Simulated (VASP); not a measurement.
Write the native input for VASP 6.6.1 that does the following.

* Task: single point
* Functional: PBE
* Potentials or basis: VASP PAW PBE potentials, release 64 (Ta_pv)
* Cutoff: 500 eV
* k mesh: 18 × 18 × 18
* Occupations: gaussian, width 0.1 eV
* Spin: no spin polarisation
* Dipole correction: no
* Further INCAR settings: ALGO = Normal; EDIFF = 1e-06; NBANDS = 12

The structure of Ta lies in POSCAR:

```
Ta
1.0
   -1.6594715847      1.6594715847      1.6594715847
    1.6594715847     -1.6594715847      1.6594715847
    1.6594715847      1.6594715847     -1.6594715847
Ta
1
Direct
    0.0000000000      0.0000000000      0.0000000000
```

These files were run (other wordings do the same):

INCAR

```
SYSTEM = Ta
PREC = Accurate ; ENCUT = 500
EDIFF = 1E-6 ; ISMEAR = 0
SIGMA = 0.1 ; LREAL = .FALSE.
LASPH = .TRUE. ; NELM = 120
ALGO = Normal ; ISIF = 2
LWAVE = .FALSE. ; LCHARG = .FALSE.
GGA = PE ; NBANDS = 12
GGA_COMPAT = .FALSE.
```

KPOINTS

```
regular mesh
0
G
  18 18 18
  0 0 0
```

Potentials or basis: VASP PAW PBE potentials, release 64 (Ta_pv).

Launch:

```console
$ cat potpaw_PBE.64/Ta_pv/POTCAR > POTCAR
$ mpirun -np 1 vasp_std > vasp.out
```

Results of the run:

```
Pressure               : 0.1 GPa
Band gap on the k mesh : zero (an odd number of electrons rules out a gap without spin polarisation)
```

Caveat: spin-orbit coupling is left out, which moves the levels of the heavy elements.

Wall time 28 s on 1 thread of Intel(R) Xeon(R) Processor (Emerald Rapids), on a shared host, peak memory 0.17 GiB.
